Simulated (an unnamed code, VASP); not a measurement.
Given: the input of a run of VASP 6.6.1 on Li.

Contents of POSCAR:

```
Li
1.0
    0.0000000000      2.2020000000      2.2020000000
    2.2020000000      0.0000000000      2.2020000000
    2.2020000000      2.2020000000      0.0000000000
Li
1
Direct
    0.0000000000      0.0000000000      0.0000000000
```

The input INCAR.step1:

```
SYSTEM = Li
PREC = Accurate
ENCUT = 650
EDIFF = 1E-5
ISMEAR = 0
SIGMA = 0.025
LREAL = .False.
LASPH = .True.
NELM = 120
ALGO = Normal
ISIF = 2
LWAVE = .True.
LCHARG = .False.
GGA = PE
NBANDS = 8
GGA_COMPAT = .False.
```

The input INCAR.step2:

```
SYSTEM = Li
PREC = Accurate
ENCUT = 650
EDIFF = 1E-6
ISMEAR = 0
SIGMA = 0.025
LREAL = .False.
LASPH = .True.
NELM = 120
ALGO = Normal
ISIF = 2
LWAVE = .False.
LCHARG = .False.
GGA = PE
LHFCALC = .True.
AEXX = 0.25
PRECFOCK = Normal
IVDW = 12
ISTART = 1
NBANDS = 8
GGA_COMPAT = .False.
```

KPOINTS

```
Automatic mesh
0
Gamma
  7 7 7
  0 0 0
```

Potentials or basis: VASP PAW PBE potentials, release 64 (Li_sv).

The run is started by

```console
$ cat potpaw_PBE.64/Li_sv/POTCAR > POTCAR
$ cp INCAR.step1 INCAR
$ mpirun -np 1 vasp_std > vasp.out
$ cp INCAR.step2 INCAR
$ mpirun -np 1 vasp_std > vasp.out
```

Task: Translate it to the unnamed code. Potentials there: unnamed-code PAW.

Result: As run (the cutoff follows the program's own potentials):

File input.yaml:

```yaml
crystal:
  lattice: { a: 4.404, b: 4.404, c: 4.404, alpha: 90.0, beta: 90.0, gamma: 90.0 }
  space_group: 225
  reduce_to_primitive: true
  atoms:
    - { symbol: Li, wyckoff: "4a", position: [0.0, 0.0, 0.0] }
hamiltonian:
  xc: pbe0
  pseudopotentials: { kind: paw }
  dispersion: d3bj
kpoints:
  mp_grid: { grid: [7, 7, 7] }
scf:
  occupations: { method: gaussian, width: 0.025 }
output:
  forces: true
  stress: true
  eigenvalues: true
```

Potentials or basis: unnamed-code PAW.

Launch:

```sh
$ dft run input.yaml --threads 1 --pin off --max-ram 2560MiB --backend cpu --events-out ev --progress --plain --runs-dir out
```

Both were run:

|  | VASP | unnamed code | unnamed code less VASP |
| --- | --- | --- | --- |
| gap on the k mesh at the Fermi level (eV) | none | none | - |
| pressure (GPa) | -2.0 | -1.7 | +0.28 |

A gap of «none» marks a metal or a gap that the smearing closes.

Cost of the runs:

|  | VASP | unnamed code |
| --- | --- | --- |
| wall time | not given | 10 s |
| run on | 1 core | 1 thread |
| processor | Intel Xeon Platinum 8259CL (Skylake/Cascade Lake) | Arm Neoverse V1 |
| launch command | `mpirun -np 1 vasp_std > vasp.out` | `dft run input.yaml --threads 1 --pin off --max-ram 2560MiB --backend cpu --events-out ev --progress --plain --runs-dir out` |

Each time is that of a single run on a host shared with other jobs, which can slow it. A time includes anything else that the run computed. The unnamed code was a development build. These times show the scale of the cost.
